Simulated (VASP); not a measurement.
Runs of VASP 6.6.1 on MgO. The cells are those of the table. 

```tsv
cell	gap on the mesh (eV)	pressure (GPa)	largest force (eV/Å)
a = 3.521, b = 3.521, c = 13.148 Å, angles 76.4, 78.4, 60.0°, 12 atoms	(c)	0.0	3.15
a = 3.521, b = 3.521, c = 12.749 Å, angles 86.0, 88.0, 60.0°, 12 atoms	2.76	(b)	1.63
a = 3.521, b = 3.521, c = 12.722 Å, angles 88.7, 89.3, 60.0°, 12 atoms	(a)	-0.6	0.50
a = 3.521, b = 3.521, c = 13.278 Å, angles 75.3, 75.9, 60.0°, 12 atoms	2.73	0.2	4.56
```

Alike in all rows: task single point; level PBE; potentials or basis VASP PAW PBE potentials, release 64 (Mg, O); no spin polarisation; k mesh 7 × 7 × 2; cutoff (eV) 520; smearing gaussian 0.05 eV.

Question: Estimate the missing entries.

Answer: (a) 3.20; (b) -0.3; (c) 2.55.

Caveats: forces of over 1 eV/Å act on the atoms, so gaps and moduli don't describe the material at rest (at least some runs); the stress differs along the axes, from -4 to 7 GPa (at least some runs); the stress differs along the axes, from -3 to 3 GPa (at least some runs); the stress differs along the axes, from -5 to 11 GPa (at least some runs).

A k mesh can miss the band edges.

Cost: 4 timed runs behind this (PBE single point; inputs of 12 atoms) needed 2.3 to 10 min of wall time each, on one MPI rank of Intel Xeon 6975P-C (Granite Rapids) or Intel Xeon 8259CL. Launch command: `mpirun -np 1 vasp_std > vasp.out`. The hosts were shared, so the times are rough.
